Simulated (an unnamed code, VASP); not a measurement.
**WC6O6 in VASP and in the unnamed code**

```
W C O
1.0
    15.00000    0.00000    0.00000
     0.00000   15.00000    0.00000
     0.00000    0.00000   15.00000
W C O
1 6 6
Direct
  0.50000 0.50000 0.50000
  0.63698 0.50000 0.50000
  0.36302 0.50000 0.50000
  0.50000 0.63698 0.50000
  0.50000 0.36302 0.50000
  0.50000 0.50000 0.63698
  0.50000 0.50000 0.36302
  0.71378 0.50000 0.50000
  0.28622 0.50000 0.50000
  0.50000 0.71378 0.50000
  0.50000 0.28622 0.50000
  0.50000 0.50000 0.71378
  0.50000 0.50000 0.28622
```

Alike in both runs: functional PBE; dispersion D3(BJ); k mesh 1 × 1 × 1; occupations gaussian, width 0.05 eV; no spin polarisation.

The unnamed code relaxed the structure, and its values are those at the end. VASP's run is a single point on that final structure, the one shown.

|  | VASP | unnamed code |
| --- | --- | --- |
| version | VASP 6.6.1 | unnamed code |
| potentials or method | VASP PAW PBE potentials, release 64 (W_sv, C, O) | scalar-relativistic, plane waves, PAW |
| plane-wave cutoff (eV) | 520 | 420 |
| valence electrons in the cell | 74 | 74 |

The unnamed code gave:

```
gap on the k mesh at the Fermi level (eV) : 3.52
rms of the force components (eV/Å)        : 0.001
```

Question: Which values does VASP return?

Answer: gap on the k mesh at the Fermi level (eV): 3.52; rms of the force components (eV/Å): 0.458.

One of these differences is far larger than is usual between the two programs; its cause wasn't traced.

Spin-orbit coupling is off throughout.

Time and hardware:

|  | VASP | unnamed code |
| --- | --- | --- |
| wall time | not given | 6.1 s |
| run on | 1 core | 8 threads |
| processor | Intel Xeon 8481C | Intel Xeon 6975P-C (Granite Rapids) |
| launch command | `mpirun -np 1 vasp_gam > vasp.out` | `dft run input.yaml --threads 8 --pin off --max-ram 24576MiB --backend cpu --events-out ev --progress --plain --runs-dir out` |

Each run was timed once on a shared host, so it is rough. The unnamed code's time covers its whole relaxation, of 3 steps. The unnamed code was a development build. These times show the scale of the cost.
